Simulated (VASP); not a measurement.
# WS2 (Tungstenite) (P6_3/mmc) in VASP: a series of runs

WS2 (Tungstenite) is run at these levels: LDA; tasks: single point, relaxation of cell and atoms.

Program: VASP 6.6.1. These are calculated values, not measurements. Logs are shortened: lines on timing, memory, paths and dates and some standing lists are left out, and cuts for length are marked.

## (1) The cell of the first run

Symmetry: P6_3/mmc, No. 194, hexagonal system. Conventional cell: a = 3.127 Å, b = 3.127 Å, c = 12.150 Å, α = 90.00°, β = 90.00°, γ = 120.00°. Within 3.2 Å of W (site symmetry -6m2) lie 6 S at 2.39 Å and 6 W at 3.13 Å. S (site symmetry 3m) has 3 W at 2.39 Å and 7 S at 3.12 to 3.13 Å within 3.2 Å.

## (2) Single point, LDA

Input file INCAR:

```
ALGO = Normal
EDIFF = 1E-6
ENCUT = 520
ISIF = 2
ISMEAR = 0
LASPH = True
LCHARG = False
LREAL = False
LWAVE = False
NBANDS = 35
NELM = 100
PREC = Accurate
SIGMA = 0.02
```

Input file KPOINTS:

```
k-points
0
Gamma
  12 12 4
```

Input file POSCAR:

```
WS2
1.0
    3.1268900300      0.0000000000      0.0000000000
   -1.5634450150      2.7079662008      0.0000000000
    0.0000000000      0.0000000000     12.1497687059
W S
2 4
Direct
    0.3333333333      0.6666666667      0.2500000000
    0.6666666667      0.3333333333      0.7500000000
    0.3333333333      0.6666666667      0.6214312106
    0.6666666667      0.3333333333      0.1214312106
    0.3333333333      0.6666666667      0.8785687894
    0.6666666667      0.3333333333      0.3785687894
```

Potentials or basis: VASP PAW LDA potentials, release 64 (W_sv, S).

The run is started by

```
$ cat potpaw_LDA.64/W_sv/POTCAR potpaw_LDA.64/S/POTCAR > POTCAR
$ mpirun -np 1 vasp_std > vasp.out
```

OUTCAR:

```text
EDIFF = 1E-6
   ENCUT = 520
   ISIF = 2
   ISMEAR = 0
   LASPH = True
   LREAL = False
   NELM = 100
   PREC = Accurate

 ion  position               nearest neighbor table
   1  0.333  0.667  0.250-   4 2.39   6 2.39   4 2.39   6 2.39   4 2.39   6 2.39
   2  0.667  0.333  0.750-   3 2.39   5 2.39   3 2.39   5 2.39   3 2.39   5 2.39
   3  0.333  0.667  0.621-   2 2.39   2 2.39   2 2.39
   4  0.667  0.333  0.121-   1 2.39   1 2.39   1 2.39
   5  0.333  0.667  0.879-   2 2.39   2 2.39   2 2.39
   6  0.667  0.333  0.379-   1 2.39   1 2.39   1 2.39

  LATTYP: Found a hexagonal cell.
 ALAT       =     3.1268900300
 C/A-ratio  =     3.8855759523

  Lattice vectors:

 A1 = (   3.1268900300,   0.0000000000,   0.0000000000)
 A2 = (  -1.5634450150,   2.7079662008,   0.0000000000)
 A3 = (   0.0000000000,   0.0000000000,  12.1497687059)

Analysis of symmetry for initial positions (statically):
=====================================================================
 Subroutine PRICEL returns:
 Original cell was already a primitive cell.

 Routine SETGRP: Setting up the symmetry group for a
 hexagonal supercell.

 Subroutine GETGRP returns: Found 24 space group operations
 (whereof 12 operations were pure point group operations)
 out of a pool of 24 trial point group operations.

The static configuration has the point symmetry D_3d.
 The point group associated with its full space group is D_6h.

Analysis of symmetry for dynamics (positions and initial velocities):
=====================================================================
 Subroutine PRICEL returns:
 Original cell was already a primitive cell.

 Routine SETGRP: Setting up the symmetry group for a
 hexagonal supercell.

 Subroutine GETGRP returns: Found 24 space group operations
 (whereof 12 operations were pure point group operations)
 out of a pool of 24 trial point group operations.

The dynamic configuration has the point symmetry D_3d.
 The point group associated with its full space group is D_6h.

 Subroutine INISYM returns: Found 24 space group operations
 (whereof 12 operations are pure point group operations),
 and found     1 'primitive' translations

----------------------------------------------------------------------------------------

                                     Primitive cell

  volume of cell :     102.8783

  direct lattice vectors                    reciprocal lattice vectors
     3.126890030  0.000000000  0.000000000     0.319806578  0.184640414  0.000000000
    -1.563445015  2.707966201  0.000000000     0.000000000  0.369280828  0.000000000
     0.000000000  0.000000000 12.149768706     0.000000000  0.000000000  0.082306094

  length of vectors
     3.126890030  3.126890030 12.149768706     0.369280828  0.369280828  0.082306094

  position of ions in fractional coordinates (direct lattice)
     0.333333333  0.666666667  0.250000000
     0.666666667  0.333333333  0.750000000
     0.333333333  0.666666667  0.621431211
     0.666666667  0.333333333  0.121431211
     0.333333333  0.666666667  0.878568789
     0.666666667  0.333333333  0.378568789

  ion indices of the primitive-cell ions
   primitive index   ion index
                 1           1
                 2           2
                 3           3
                 4           4
                 5           5
                 6           6

----------------------------------------------------------------------------------------

 KPOINTS: k-points

Automatic generation of k-mesh.
 Grid dimensions read from file:
 generate k-points for:   12   12    4

 Generating k-lattice:

  Cartesian coordinates                     Fractional coordinates (reciprocal lattice)
     0.026650548  0.015386701  0.000000000     0.083333333  0.000000000  0.000000000
     0.000000000  0.030773402  0.000000000     0.000000000  0.083333333  0.000000000
     0.000000000  0.000000000  0.020576523     0.000000000  0.000000000  0.250000000

  Length of vectors
     0.030773402  0.030773402  0.020576523

  Shift w.r.t. Gamma in fractional coordinates (k-lattice)
     0.000000000  0.000000000  0.000000000

 Subroutine IBZKPT returns following result:
 ===========================================

 Found     57 irreducible k-points:

 Following reciprocal coordinates:
            Coordinates               Weight
  0.000000  0.000000  0.000000      1.000000
  0.083333  0.000000  0.000000      6.000000
  0.166667  0.000000  0.000000      6.000000
  0.250000  0.000000  0.000000      6.000000
  0.333333  0.000000  0.000000      6.000000
  0.416667  0.000000  0.000000      6.000000
[... 16 lines left out ...]
  0.250000  0.000000  0.250000     12.000000
  0.333333  0.000000  0.250000     12.000000
 [... further k-points ...]
   k-points           NKPTS =     57   k-points in BZ     NKDIM =     57   number of bands    NBANDS=     35
   number of dos      NEDOS =    301   number of ions     NIONS =      6
   total plane-waves  NPLWV =  51840
   dimension x,y,z NGX =    24 NGY =   24 NGZ =   90
   dimension x,y,z NGXF=    48 NGYF=   48 NGZF=  180
   ions per type =               2   4
   NGX,Y,Z   is equivalent  to a cutoff of  12.76, 12.76, 12.31 a.u.
   NGXF,Y,Z  is equivalent  to a cutoff of  25.52, 25.52, 24.63 a.u.
 SYSTEM =  unknown system
   PREC   = accura    normal or accurate (medium, high low for compatibility)
   ISTART =      0    job   : 0-new  1-cont  2-samecut
   ICHARG =      2    charge: 1-file 2-atom 10-const
   ISPIN  =      1    spin polarized calculation?
   LNONCOLLINEAR =      F non collinear calculations
   LSORBIT =      F    spin-orbit coupling
   LASPH  =      T    aspherical Exc in radial PAW
   ENCUT  =  520.0 eV  38.22 Ry    6.18 a.u.   5.81  5.81 22.59*2*pi/ulx,y,z
   NELM   =    100;   NELMIN=  2; NELMDL= -5     # of ELM steps
   EDIFF  = 0.1E-05   stopping-criterion for ELM
   LREAL  =      F    real-space projection
[... 7 lines left out ...]
   TEBEG  =    0.0;   TEEND  =   0.0 temperature during run
   PSTRESS=    0.0 pullay stress
   NELECT =      52.0000    total number of electrons
   NUPDOWN=      -1.0000    fix difference up-down
   EMIN   =  10.00;   EMAX   =-10.00  energy-range for DOS
   EFERMI =   0.00;   METHOD = LEGACY
   ISMEAR =     0;   SIGMA  =   0.02  broadening in eV -4-tet -1-fermi 0-gaus
   EFERMI_NEDOS =   21; number of points for ismear=-14 and -15
   IALGO  =     38    algorithm
   IMIX   =      4    mixing-type and parameters
     AMIX     =   0.40;   BMIX     =  1.00
     AMIX_MAG =   1.60;   BMIX_MAG =  1.00
  volume/ion in A,a.u.               =      17.15       115.71
  Fermi-wavevector in a.u.,A,eV,Ry     =   1.304071  2.464337 23.138093  1.700602
  Thomas-Fermi vector in A             =   2.435031
   LORBIT       =      0    0 simple, 1 ext, 2 COOP (PROOUT), +10 PAW based schemes
   GGA     = CA    functional components
   LHFCALC =     F    Hartree Fock is set to
   AEXX    =    0.0000 exact exchange contribution
   IVDW    =     0    specifies the selected vdW correction
   LEPSILON=     F    determine dielectric tensor
   LRPA    =     F    only Hartree local field effects (RPA)
 non-spin polarized calculation
 Gauss-broadening in eV      SIGMA  =   0.02
  energy-cutoff  :      520.00
  volume of cell :      102.88
 maximum number of plane-waves:      2792
 NGX is ok and might be reduce to    24
   NGX = 11   NGY = 11   NGZ = 45

 number of electron      51.9999994 magnetization

 Free energy of the ion-electron system (eV)
  ---------------------------------------------------
  ext. energy  EPLUGINS =         0.00000000
  ---------------------------------------------------
  free energy    TOTEN  =       -52.52602282 eV

  energy without entropy =      -52.52602282  energy(sigma->0) =      -52.52602282

 E-fermi :   8.1075     XC(G=0): -11.4248

 val. band max:        7.7889988264   @ k =   0.0000   0.0000   0.0000
 cond. band min:       8.6370585082   @ k =   0.1667   0.1667   0.0000
 fundamental gap:      0.8480596818
 Fermi energy:         8.1074829897

 k-point     1 :       0.0000    0.0000    0.0000
  band No.  band energies     occupation
      1     -66.3652      2.00000
      2     -66.3652      2.00000
      3     -30.9275      2.00000
      4     -30.9274      2.00000
      5     -30.7070      2.00000
      6     -30.7070      2.00000
[... 27 lines left out ...]
     34      10.4030      0.00000
     35      12.6248      0.00000

 k-point     2 :       0.0833    0.0000    0.0000
  band No.  band energies     occupation
      1     -66.3637      2.00000
      2     -66.3637      2.00000
      3     -30.9223      2.00000
      4     -30.9222      2.00000
      5     -30.7355      2.00000
      6     -30.7355      2.00000
[... 27 lines left out ...]
     34      10.3661      0.00000
     35      13.1897      0.00000

 k-point     3 :       0.1667    0.0000    0.0000
  band No.  band energies     occupation
      1     -66.3595      2.00000
      2     -66.3595      2.00000
      3     -30.9081      2.00000
      4     -30.9080      2.00000
      5     -30.8126      2.00000
      6     -30.8126      2.00000
[... 27 lines left out ...]
     34      10.9303      0.00000
     35      14.2970      0.00000

 k-point     4 :       0.2500    0.0000    0.0000
  band No.  band energies     occupation
      1     -66.3539      2.00000
      2     -66.3539      2.00000
      3     -30.9164      2.00000
      4     -30.9164      2.00000
      5     -30.8887      2.00000
      6     -30.8886      2.00000
[... 27 lines left out ...]
     34      11.5220      0.00000
     35      14.6684      0.00000

 k-point     5 :       0.3333    0.0000    0.0000
  band No.  band energies     occupation
      1     -66.3483      2.00000
      2     -66.3483      2.00000
      3     -31.0184      2.00000
      4     -31.0184      2.00000
      5     -30.8692      2.00000
      6     -30.8691      2.00000
[... 638 lines left out ...]
 k-point    22 :       0.1667    0.0000    0.2500
  band No.  band energies     occupation
      1     -66.3595      2.00000
      2     -66.3595      2.00000
      3     -30.9081      2.00000
      4     -30.9081      2.00000
      5     -30.8126      2.00000
      6     -30.8126      2.00000
[... 27 lines left out ...]
     34      10.9133      0.00000
     35      14.3301      0.00000

 k-point    23 :       0.2500    0.0000    0.2500
  band No.  band energies     occupation
      1     -66.3539      2.00000
      2     -66.3539      2.00000
      3     -30.9164      2.00000
      4     -30.9164      2.00000
      5     -30.8887      2.00000
      6     -30.8886      2.00000
[... 27 lines left out ...]
     34      11.4844      0.00000
     35      14.4875      0.00000

 k-point    24 :       0.3333    0.0000    0.2500
  band No.  band energies     occupation
      1     -66.3483      2.00000
      2     -66.3483      2.00000
      3     -31.0184      2.00000
      4     -31.0184      2.00000
      5     -30.8692      2.00000
      6     -30.8692      2.00000
[... 27 lines left out ...]
     34      11.8992      0.00000
     35      13.5452      0.00000

 [... further k-points ...]
[... 5 lines left out ...]
  --------------------------------------------------------------------------------------
  -------------------------------------------------------------------------------------
  Total        0.2574005      0.2574005      0.2739319      0.0000000      0.0000000     -0.0000000
  in kB        4.0086321      4.0086321      4.2660832      0.0000000      0.0000000     -0.0000000
  external PRESSURE =       4.0944491 kB  Pullay stress =       0.0000000 kB

 VOLUME and BASIS-vectors are now :
 -----------------------------------------------------------------------------
  energy-cutoff  :      520.00
  volume of cell :      102.88
      direct lattice vectors                 reciprocal lattice vectors
     3.126890030  0.000000000  0.000000000     0.319806578  0.184640414  0.000000000
    -1.563445015  2.707966201  0.000000000     0.000000000  0.369280828  0.000000000
     0.000000000  0.000000000 12.149768706     0.000000000  0.000000000  0.082306094

 POSITION                                       TOTAL-FORCE (eV/Angst)
 -----------------------------------------------------------------------------------
     -0.00000      1.80531      3.03744        -0.000000     -0.000000      0.000000
      1.56345      0.90266      9.11233         0.000000      0.000000      0.000000
     -0.00000      1.80531      7.55025        -0.000000      0.000000     -0.044773
      1.56345      0.90266      1.47536         0.000000      0.000000     -0.044773
     -0.00000      1.80531     10.67441        -0.000000     -0.000000      0.044773
      1.56345      0.90266      4.59952         0.000000     -0.000000      0.044773
 -----------------------------------------------------------------------------------
    total drift:                               -0.000000      0.000000     -0.000000

  FREE ENERGIE OF THE ION-ELECTRON SYSTEM (eV)
  ---------------------------------------------------
  free  energy   TOTEN  =       -52.5260228183 eV

  energy  without entropy=      -52.5260228183  energy(sigma->0) =      -52.52602282
```

Run time: 5.4 min. Hardware: 1 thread of AMD EPYC 7R43 (Zen 3), shared host; peak memory 0.26 GiB.

Results:

```
Free energy            : -52.5260 eV
Pressure               : 0.4 GPa
Largest force          : 0.045 eV/Å
Band gap on the k mesh : 0.85 eV, indirect (least direct gap 1.89 eV)
```

Forces in eV/Å, atoms in the order of the input:
```
W    0.000  0.000  0.000
W    0.000  0.000  0.000
S    0.000  0.000 -0.045
S    0.000  0.000 -0.045
S    0.000  0.000  0.045
S    0.000  0.000  0.045
```

Caveat: spin-orbit coupling is left out, which moves the levels of the heavy elements. A k mesh can miss the band edges.

## (3) Relaxation of cell and atoms, LDA

This run uses another cell than the first one, of 17.43 Å³/atom, 1.017 times its volume.

Input file INCAR:

```
SYSTEM = WS2
ALGO = Normal
EDIFF = 1E-6
EDIFFG = -0.005
ENCUT = 600
IBRION = 2
ISIF = 3
ISMEAR = 0
LASPH = .True.
LCHARG = .False.
LREAL = .False.
LWAVE = .False.
NELM = 100
NSW = 70
PREC = Accurate
SIGMA = 0.02
```

Input file KPOINTS:

```
k-points
0
Gamma
  12 12 4
  0 0 0
```

Input file POSCAR:

```
WS2
1.0
    3.1537892984      0.0000000000      0.0000000000
   -1.5768946492      2.7312616506      0.0000000000
    0.0000000000      0.0000000000     12.1432922937
W S
2 4
Direct
    0.3333333333      0.6666666667      0.2500000000
    0.6666666667      0.3333333333      0.7500000000
    0.3333333333      0.6666666667      0.6203061927
    0.6666666667      0.3333333333      0.1203061927
    0.3333333333      0.6666666667      0.8796938073
    0.6666666667      0.3333333333      0.3796938073
```

Potentials or basis: VASP PAW LDA potentials, release 64 (W_sv, S).

The run is started by

```
$ cat potpaw_LDA.64/W_sv/POTCAR potpaw_LDA.64/S/POTCAR > POTCAR
$ mpirun -np 1 vasp_std > vasp.out
```

Wall time 51 min (1 thread of AMD EPYC 7R43 (Zen 3), shared host); peak memory 0.35 GiB.

It converged, with:

```yaml
Free_energy: -52.5284 eV
Relaxed_volume: 17.19 Å³/atom
Relaxed_cell: a = 3.130 Å, b = 3.130 Å, c = 12.159 Å, α = 90.00°, β = 90.00°, γ = 120.00°
Space_group_after_relaxing_to_0.05_Å: P6_3/mmc (No. 194)
Energy_gained_by_relaxing: 4.8 meV/atom
Ionic_steps: 15
Pressure_after_relaxing: 0.0 GPa
Band_gap_on_the_k_mesh: 0.85 eV, indirect (least direct gap 1.88 eV)
```

Forces in eV/Å, atoms in the order of the input:
```
W    0.000  0.000  0.000
W    0.000  0.000  0.000
S    0.000  0.000 -0.002
S    0.000  0.000 -0.002
S    0.000  0.000  0.002
S    0.000  0.000  0.002
```

The path:
```csv
step,energy change (eV),largest force (eV/Å),pressure (GPa),volume (Å³)
1,0.0000,0.4153,-3.82,104.60
2,0.1368,1.1874,10.24,98.44
3,-0.0275,0.0139,-0.15,102.76
4,-0.0275,0.0238,-0.05,102.71
5,-0.0284,0.0222,0.07,102.58
6,-0.0284,0.0198,0.06,102.58
7,-0.0285,0.0228,0.02,102.66
8,-0.0287,0.0320,-0.14,102.88
9,-0.0286,0.0498,-0.43,103.33
10,-0.0288,0.0379,-0.24,103.04
11,-0.0288,0.0350,-0.21,103.05
12,-0.0288,0.0283,-0.19,103.07
13,-0.0289,0.0129,-0.10,103.11
14,-0.0289,0.0161,0.07,103.20
15,-0.0290,0.0021,-0.01,103.16
```

Final structure:
```cif
data_structure
_symmetry_space_group_name_H-M 'P 1'
_symmetry_Int_Tables_number 1
_cell_length_a 3.1301
_cell_length_b 3.1301
_cell_length_c 12.1585
_cell_angle_alpha 90.000
_cell_angle_beta 90.000
_cell_angle_gamma 120.000
_cell_volume 103.16
loop_
_atom_site_label
_atom_site_type_symbol
_atom_site_fract_x
_atom_site_fract_y
_atom_site_fract_z
_atom_site_occupancy
W1 W 0.33333 0.66667 0.25000 1
W2 W 0.66667 0.33333 0.75000 1
S1 S 0.33333 0.66667 0.62145 1
S2 S 0.66667 0.33333 0.12145 1
S3 S 0.33333 0.66667 0.87855 1
S4 S 0.66667 0.33333 0.37855 1
```

Levels at points of the mesh, in eV from the valence-band top:
```csv
k point,band 22,band 23,band 24,band 25,band 26,band 27,band 28,band 29,band 30,band 31
"(0.00, 0.00, 0.00)",-2.24,-2.24,-1.44,-1.39,0.00,2.31,2.31,2.32,2.32,2.38
"(0.50, 0.00, 0.00)",-2.80,-1.98,-1.78,-1.74,-1.58,2.32,2.37,2.54,2.93,3.05
"(0.00, 0.00, 0.50)",-2.27,-2.27,-2.27,-0.33,-0.33,2.30,2.30,2.30,2.30,2.51
"(0.50, 0.00, 0.50)",-2.96,-1.86,-1.86,-1.67,-1.67,2.34,2.34,2.77,2.77,3.38
```

Caveat: spin-orbit coupling is left out, which moves the levels of the heavy elements.
